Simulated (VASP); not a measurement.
Crystal: Ga3Sb.

```
Ga Sb
1.0
    -2.16630    2.23550    4.78378
     2.17681   -2.15945    4.75405
     2.13162    2.12477   -4.74929
Ga Sb
3 1
Direct
  0.73349 0.24705 0.48655
  0.27834 0.74675 0.53601
  0.52464 0.50643 0.04302
  0.99214 0.02016 0.99531
```

Program: VASP 6.6.1. Alike in all runs: task single point; level PBEsol; potentials or basis VASP PAW PBE potentials, release 64 (Ga_d, Sb); no spin polarisation; cell as given; cutoff (eV) 520; smearing gaussian 0.1 eV. Hardware: 1 thread of Intel(R) Xeon(R) Platinum 8259CL CPU @ 2.50GHz (Skylake/Cascade Lake), with other jobs on the host.

Task: Order these runs on this cell by their wall time, lowest first.
A. k mesh 6 × 6 × 6
B. k mesh 2 × 2 × 4
C. k mesh 1 × 1 × 1
D. k mesh 4 × 4 × 6

Result: C (30 s), B (77 s), D (320 s), A (720 s).

Caveats: some runs use coarse meshes.
